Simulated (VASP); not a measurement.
# CsH (P6_3/mmc) in VASP: settings compared, part 2 of 2

VASP 6.6.1. The steps go on from the part before.

## (5) Single point, r2SCAN

The input, POSCAR:

```
CsH
1.0
    5.3394202767     -0.0000000001      0.0000000000
   -2.6697101383      4.6240736011      0.0000000000
    0.0000000000      0.0000000000      6.3516047824
Cs H
2 2
Direct
    0.3333333333      0.6666666667     -0.0624994659
    0.6666666667      0.3333333333      0.4375005341
    0.3333333333      0.6666666667      0.4374994659
    0.6666666667      0.3333333333      0.9374994659
```

The input, INCAR.step1:

```
ALGO     = Normal         # electronic algorithm
EDIFF    = 1E-5           # SCF threshold, eV
ENCUT    = 550            # plane-wave cutoff, eV
GGA      = PE             # functional
GGA_COMPAT= False        
ISMEAR   = 0              # smearing method
LASPH    = True           # aspherical terms in the spheres
LCHARG   = False          # write CHGCAR
LREAL    = False          # projectors in reciprocal space
LWAVE    = True           # write WAVECAR
NBANDS   = 18             # bands
NELM     = 120            # most SCF steps
PREC     = Accurate       # precision mode
SIGMA    = 0.01           # smearing width, eV
```

The input, INCAR.step2:

```
ALGO     = Normal         # electronic algorithm
EDIFF    = 1E-6           # SCF threshold, eV
ENCUT    = 550            # plane-wave cutoff, eV
GGA_COMPAT= False        
ISIF     = 2              # what is computed and relaxed
ISMEAR   = 0              # smearing method
ISTART   = 1            
LASPH    = True           # aspherical terms in the spheres
LCHARG   = False          # write CHGCAR
LMIXTAU  = True         
LREAL    = False          # projectors in reciprocal space
LWAVE    = False          # write WAVECAR
METAGGA  = R2SCAN         # meta-GGA
NBANDS   = 18             # bands
NELM     = 120            # most SCF steps
PREC     = Accurate       # precision mode
SIGMA    = 0.01           # smearing width, eV
```

The input, KPOINTS:

```
k-points
0
Gamma
  6 6 2
```

Potentials or basis: VASP PAW PBE potentials, release 64 (Cs_sv, H).

Launch:

```bash
$ cat potpaw_PBE.64/Cs_sv/POTCAR potpaw_PBE.64/H/POTCAR > POTCAR
$ cp INCAR.step1 INCAR
$ mpirun -np 1 vasp_std > vasp.out
$ cp INCAR.step2 INCAR
$ mpirun -np 1 vasp_std > vasp.out
```

OUTCAR:

```text
EDIFF = 1E-6
   ENCUT = 550
   ISIF = 2
   ISMEAR = 0
   ISTART = 1
   LASPH = True
   LREAL = False
   METAGGA = R2SCAN
   NELM = 120
   PREC = Accurate

 ion  position               nearest neighbor table
   1  0.333  0.667  0.938-
   2  0.667  0.333  0.438-
   3  0.333  0.667  0.437-
   4  0.667  0.333  0.937-

  LATTYP: Found a hexagonal cell.
 ALAT       =     5.3394202767
 C/A-ratio  =     1.1895682402

  Lattice vectors:

 A1 = (   5.3394202767,  -0.0000000001,   0.0000000000)
 A2 = (  -2.6697101383,   4.6240736011,   0.0000000000)
 A3 = (   0.0000000000,   0.0000000000,   6.3516047824)

Analysis of symmetry for initial positions (statically):
=====================================================================
 Subroutine PRICEL returns:
 Original cell was already a primitive cell.

 Routine SETGRP: Setting up the symmetry group for a
 hexagonal supercell.

 Subroutine GETGRP returns: Found 24 space group operations
 (whereof  6 operations were pure point group operations)
 out of a pool of 24 trial point group operations.

The static configuration has the point symmetry C_3v.
 The point group associated with its full space group is D_6h.

Analysis of symmetry for dynamics (positions and initial velocities):
=====================================================================
 Subroutine PRICEL returns:
 Original cell was already a primitive cell.

 Routine SETGRP: Setting up the symmetry group for a
 hexagonal supercell.

 Subroutine GETGRP returns: Found 24 space group operations
 (whereof  6 operations were pure point group operations)
[... 109 lines left out ...]
   EMIN   =  10.00;   EMAX   =-10.00  energy-range for DOS
   EFERMI =   0.00;   METHOD = LEGACY
   ISMEAR =     0;   SIGMA  =   0.01  broadening in eV -4-tet -1-fermi 0-gaus
   EFERMI_NEDOS =   21; number of points for ismear=-14 and -15
   IALGO  =     38    algorithm
   IMIX   =      4    mixing-type and parameters
     AMIX     =   0.40;   BMIX     =  1.00
     AMIX_MAG =   1.60;   BMIX_MAG =  1.00
  volume/ion in A,a.u.               =      39.21       264.57
  Fermi-wavevector in a.u.,A,eV,Ry     =   0.824045  1.557219  9.239030  0.679050
  Thomas-Fermi vector in A             =   1.935661
   LORBIT       =      0    0 simple, 1 ext, 2 COOP (PROOUT), +10 PAW based schemes
   METAGGA = R2SCAN    functional components
   LHFCALC =     F    Hartree Fock is set to
   AEXX    =    0.0000 exact exchange contribution
   IVDW    =     0    specifies the selected vdW correction
   LEPSILON=     F    determine dielectric tensor
   LRPA    =     F    only Hartree local field effects (RPA)
 non-spin polarized calculation
 Gauss-broadening in eV      SIGMA  =   0.01
  energy-cutoff  :      550.00
  volume of cell :      156.82
 maximum number of plane-waves:      4627
 NGX is ok and might be reduce to    42
   NGX = 21   NGY = 21   NGZ = 25

 number of electron      20.0000001 magnetization

 Free energy of the ion-electron system (eV)
  ---------------------------------------------------
  ext. energy  EPLUGINS =         0.00000000
  ---------------------------------------------------
  free energy    TOTEN  =       -57.78204733 eV

  energy without entropy =      -57.78204733  energy(sigma->0) =      -57.78204733

 E-fermi :  -0.7394     XC(G=0):  -6.6410

 val. band max:       -0.8481793408   @ k =   0.3333   0.3333   0.5000
 cond. band min:       2.3403568243   @ k =   0.3333  -0.0000   0.0000
 fundamental gap:      3.1885361651
 Fermi energy:        -0.7393778895

 k-point     1 :       0.0000    0.0000    0.0000
  band No.  band energies     occupation
      1     -22.7345      2.00000
      2     -22.6359      2.00000
      3      -9.4653      2.00000
      4      -9.2064      2.00000
      5      -9.2064      2.00000
      6      -8.9966      2.00000
[... 271 lines left out ...]
      5      -9.2011      2.00000
      6      -9.2011      2.00000
[... 10 lines left out ...]
     17       5.7042      0.00000
     18       5.7042      0.00000

------------------------ aborting loop because EDIFF is reached ----------------------------------------

  FORCE on cell =-STRESS in cart. coord.  units (eV):
  Direction    XX          YY          ZZ          XY          YZ          ZX
  --------------------------------------------------------------------------------------
  -------------------------------------------------------------------------------------
  Total        0.0183240      0.0183240      0.3315738     -0.0000000     -0.0000000     -0.0000000
  in kB        0.1872101      0.1872101      3.3875715     -0.0000000     -0.0000000     -0.0000000
  external PRESSURE =       1.2539972 kB  Pullay stress =       0.0000000 kB

 VOLUME and BASIS-vectors are now :
 -----------------------------------------------------------------------------
  energy-cutoff  :      550.00
  volume of cell :      156.82
      direct lattice vectors                 reciprocal lattice vectors
     5.339420277 -0.000000000  0.000000000     0.187286250  0.108129767  0.000000000
    -2.669710138  4.624073601  0.000000000     0.000000000  0.216259534  0.000000000
     0.000000000  0.000000000  6.351604782     0.000000000  0.000000000  0.157440526

 POSITION                                       TOTAL-FORCE (eV/Angst)
 -----------------------------------------------------------------------------------
     -0.00000      3.08272      5.95463        -0.000000      0.000000      0.000000
      2.66971      1.54136      2.77883         0.000000     -0.000000      0.000000
     -0.00000      3.08272      2.77882         0.000000     -0.000000     -0.000000
      2.66971      1.54136      5.95463         0.000000      0.000000      0.000000
 -----------------------------------------------------------------------------------
    total drift:                               -0.000000      0.000000      0.000624

  FREE ENERGIE OF THE ION-ELECTRON SYSTEM (eV)
  ---------------------------------------------------
  free  energy   TOTEN  =       -57.7820473255 eV

  energy  without entropy=      -57.7820473255  energy(sigma->0) =      -57.78204733
```

OSZICAR.step1:

```text
N       E                     dE             d eps       ncg     rms          rms(c)
DAV:   1     0.128429290652E+03    0.12843E+03   -0.75882E+03   504   0.899E+02
DAV:   2     0.350677218510E+01   -0.12492E+03   -0.12003E+03   624   0.155E+02
DAV:   3    -0.107465726619E+02   -0.14253E+02   -0.14222E+02   630   0.624E+01
DAV:   4    -0.109369976317E+02   -0.19042E+00   -0.19038E+00   640   0.843E+00
DAV:   5    -0.109383230930E+02   -0.13255E-02   -0.13254E-02   664   0.678E-01    0.561E+00
DAV:   6    -0.928428067950E+01    0.16540E+01   -0.18763E+00   528   0.385E+00    0.239E+00
DAV:   7    -0.891239845775E+01    0.37188E+00   -0.22814E+00   542   0.368E+00    0.111E+00
DAV:   8    -0.900255257318E+01   -0.90154E-01   -0.27758E-01   534   0.173E+00    0.745E-01
DAV:   9    -0.897938136887E+01    0.23171E-01   -0.12883E-01   542   0.980E-01    0.128E-01
DAV:  10    -0.898391391426E+01   -0.45325E-02   -0.17911E-02   558   0.406E-01    0.272E-01
DAV:  11    -0.898268084588E+01    0.12331E-02   -0.31128E-03   528   0.180E-01    0.111E-01
DAV:  12    -0.898228364005E+01    0.39721E-03   -0.22819E-03   556   0.129E-01    0.610E-03
DAV:  13    -0.898229876145E+01   -0.15121E-04   -0.74685E-05   442   0.311E-02    0.247E-03
DAV:  14    -0.898230103919E+01   -0.22777E-05   -0.31950E-06   468   0.815E-03
   1 F= -.89823010E+01 E0= -.89823010E+01  d E =-.458979E-15
```

Wall time 3.1 min (1 thread of Intel Xeon 8259CL, shared host); peak memory 0.33 GiB.

What came out:

* Free energy: -57.7820 eV
* Pressure: 0.1 GPa
* Band gap on the k mesh: 3.19 eV (least direct gap 3.36 eV)

Stress tensor (GPa, compression positive):
```
0.02 0.00 0.00
0.00 0.02 0.00
0.00 0.00 0.34
```

Caveat: the k points lie up to 0.49 Å⁻¹ apart; the structure was generated, so it needn't be the stable form of CsH; the PAW data sets were made with another functional, which shifts forces and pressure a little; spin-orbit coupling is left out, which moves the levels of the heavy elements.

## (6) Summary

| level | k mesh | cutoff (eV) | gap on the mesh (eV) | pressure (GPa) |
| --- | --- | --- | --- | --- |
| PBE | 3 × 3 × 2 | 500 | 2.97 | 0.2 |
| PBE | 6 × 6 × 2 | 500 | 2.97 | 0.2 |
| r2SCAN | 6 × 6 × 2 | 550 | 3.19 | 0.1 |

Alike in all rows: task single point; potentials or basis VASP PAW PBE potentials, release 64 (Cs_sv, H); no spin polarisation; cell as given; smearing gaussian 0.01 eV.

Caveats: all runs use coarse meshes; the structure was generated, so it needn't be the stable form of CsH; spin-orbit coupling is left out, which moves the levels of the heavy elements; the PAW data sets were made with another functional, which shifts forces and pressure a little (at least some runs).

Total energies depend on the potentials used, so only differences within one code and one set of settings carry meaning.
